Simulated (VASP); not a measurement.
# AlRu (Pm-3m) in VASP: notebook, part 2 of 2

VASP 6.6.1. Earlier steps stand in the parts before.

### Step 3. Single point, PBE

This run uses another cell than the first one, of 13.39 Å³/atom.

Input file INCAR:

```
SYSTEM = AlRu
PREC     = Accurate       ! precision mode
ENCUT    = 500            ! plane-wave cutoff, eV
EDIFF    = 1E-6           ! SCF threshold, eV
ISMEAR   = 0              ! smearing method
SIGMA    = 0.025          ! smearing width, eV
LREAL    = .FALSE.        ! projectors in reciprocal space
LASPH    = .TRUE.         ! aspherical terms in the spheres
NELM     = 120            ! most SCF steps
ALGO     = Normal         ! electronic algorithm
ISIF     = 2              ! what is computed and relaxed
LWAVE    = .FALSE.        ! write WAVECAR
LCHARG   = .FALSE.        ! write CHGCAR
GGA      = PE             ! functional
NBANDS   = 16             ! bands
GGA_COMPAT= .FALSE.
```

Input file KPOINTS:

```
regular mesh
0
G
  9 9 9
  0 0 0
```

Input file POSCAR:

```
AlRu
1.0
    2.9916000000      0.0000000000      0.0000000000
    0.0000000000      2.9916000000      0.0000000000
    0.0000000000      0.0000000000      2.9916000000
Ru Al
1 1
Direct
    0.5000000000      0.5000000000      0.5000000000
    0.0000000000      0.0000000000      0.0000000000
```

Potentials or basis: VASP PAW PBE potentials, release 64 (Ru_pv, Al).

Run with:

```sh
cat potpaw_PBE.64/Ru_pv/POTCAR potpaw_PBE.64/Al/POTCAR > POTCAR
mpirun -np 1 vasp_std > vasp.out
```

OUTCAR:

```text
SYSTEM = AlRu
   PREC = Accurate
   ENCUT = 500
   EDIFF = 1E-6
   ISMEAR = 0
   LREAL = .FALSE.
   LASPH = .TRUE.
   NELM = 120
   ISIF = 2
   GGA = PE

 ion  position               nearest neighbor table
   1  0.500  0.500  0.500-   2 2.59   2 2.59   2 2.59   2 2.59   2 2.59   2 2.59   2 2.59   2 2.59

   2  0.000  0.000  0.000-   1 2.59   1 2.59   1 2.59   1 2.59   1 2.59   1 2.59   1 2.59   1 2.59

  LATTYP: Found a simple cubic cell.
 ALAT       =     2.9916000000

  Lattice vectors:

 A1 = (   2.9916000000,   0.0000000000,   0.0000000000)
 A2 = (   0.0000000000,   2.9916000000,   0.0000000000)
 A3 = (   0.0000000000,   0.0000000000,   2.9916000000)

Analysis of symmetry for initial positions (statically):
=====================================================================
 Subroutine PRICEL returns:
 Original cell was already a primitive cell.

 Routine SETGRP: Setting up the symmetry group for a
 simple cubic supercell.

 Subroutine GETGRP returns: Found 48 space group operations
 (whereof 48 operations were pure point group operations)
 out of a pool of 48 trial point group operations.

The static configuration has the point symmetry O_h .

Analysis of symmetry for dynamics (positions and initial velocities):
=====================================================================
 Subroutine PRICEL returns:
 Original cell was already a primitive cell.

 Routine SETGRP: Setting up the symmetry group for a
 simple cubic supercell.

 Subroutine GETGRP returns: Found 48 space group operations
 (whereof 48 operations were pure point group operations)
 out of a pool of 48 trial point group operations.

The dynamic configuration has the point symmetry O_h .

 Subroutine INISYM returns: Found 48 space group operations
 (whereof 48 operations are pure point group operations),
 and found     1 'primitive' translations

----------------------------------------------------------------------------------------

[... 107 lines left out ...]
   ISMEAR =     0;   SIGMA  =   0.03  broadening in eV -4-tet -1-fermi 0-gaus
   EFERMI_NEDOS =   21; number of points for ismear=-14 and -15
   IALGO  =     38    algorithm
   IMIX   =      4    mixing-type and parameters
     AMIX     =   0.40;   BMIX     =  1.00
     AMIX_MAG =   1.60;   BMIX_MAG =  1.00
  volume/ion in A,a.u.               =      13.39        90.34
  Fermi-wavevector in a.u.,A,eV,Ry     =   1.407087  2.659009 26.938090  1.979894
  Thomas-Fermi vector in A             =   2.529382
   LORBIT       =      0    0 simple, 1 ext, 2 COOP (PROOUT), +10 PAW based schemes
   GGA     = PE    functional components
   LHFCALC =     F    Hartree Fock is set to
   AEXX    =    0.0000 exact exchange contribution
   IVDW    =     0    specifies the selected vdW correction
   LEPSILON=     F    determine dielectric tensor
   LRPA    =     F    only Hartree local field effects (RPA)
 non-spin polarized calculation
 Gauss-broadening in eV      SIGMA  =   0.03
  energy-cutoff  :      500.00
  volume of cell :       26.77
 maximum number of plane-waves:       697
 NGX is ok and might be reduce to    24

 number of electron      16.9999995 magnetization

 Free energy of the ion-electron system (eV)
  ---------------------------------------------------
  ext. energy  EPLUGINS =         0.00000000
  ---------------------------------------------------
  free energy    TOTEN  =       -14.25178520 eV

  energy without entropy =      -14.25061235  energy(sigma->0) =      -14.25119878

 E-fermi :  10.6166     XC(G=0): -12.5690

 val. band max:       10.6001654133   @ k =   0.4444   0.4444   0.1111
 cond. band min:      10.6196388607   @ k =   0.4444   0.4444   0.1111
 fundamental gap:      0.0194734474
 Fermi energy:        10.6165824094

 k-point     1 :       0.0000    0.0000    0.0000
  band No.  band energies     occupation
      1     -31.0827      2.00000
      2     -31.0827      2.00000
      3     -31.0827      2.00000
      4       1.0424      2.00000
      5       7.1420      2.00000
      6       7.1420      2.00000
[... 433 lines left out ...]
      3     -31.0752      2.00000
      4       4.8766      2.00000
      5       6.9537      2.00000
      6       8.1928      2.00000
[... 8 lines left out ...]
     15      23.7641      0.00000
     16      24.2636      0.00000

 [... further k-points ...]
[... 5 lines left out ...]
  --------------------------------------------------------------------------------------
  -------------------------------------------------------------------------------------
  Total        0.4178487      0.4178487      0.4178487      0.0000000     -0.0000000      0.0000000
  in kB       25.0045520     25.0045520     25.0045520      0.0000000     -0.0000000      0.0000000
  external PRESSURE =      25.0045520 kB  Pullay stress =       0.0000000 kB

 VOLUME and BASIS-vectors are now :
 -----------------------------------------------------------------------------
  energy-cutoff  :      500.00
  volume of cell :       26.77
      direct lattice vectors                 reciprocal lattice vectors
     2.991600000  0.000000000  0.000000000     0.334269287  0.000000000  0.000000000
     0.000000000  2.991600000  0.000000000     0.000000000  0.334269287  0.000000000
     0.000000000  0.000000000  2.991600000     0.000000000  0.000000000  0.334269287

 POSITION                                       TOTAL-FORCE (eV/Angst)
 -----------------------------------------------------------------------------------
      1.49580      1.49580      1.49580         0.000000      0.000000      0.000000
      0.00000      0.00000      0.00000         0.000000      0.000000      0.000000
 -----------------------------------------------------------------------------------
    total drift:                                0.000000     -0.000000     -0.000000

  FREE ENERGIE OF THE ION-ELECTRON SYSTEM (eV)
  ---------------------------------------------------
  free  energy   TOTEN  =       -14.2517852009 eV

  energy  without entropy=      -14.2506123492  energy(sigma->0) =      -14.25119878
```

stdout:

```text
POSCAR found type information on POSCAR RuAl
 POSCAR found :  2 types and       2 ions
 scaLAPACK will be used
 LDA part: xc-table for (Slater+PW92), standard interpolation
 POSCAR, INCAR and KPOINTS ok, starting setup
 FFT: planning ... GRIDC
 FFT: planning ... GRID_SOFT
 FFT: planning ... GRID
 WAVECAR not read
 entering main loop
```

It took 9.8 s on 1 thread of Intel Xeon 8259CL, shared host; peak memory 0.14 GiB.

Results:

- Free energy: -14.2518 eV
- Pressure: 2.5 GPa
- Band gap on the k mesh: zero (an odd number of electrons rules out a gap without spin polarisation)
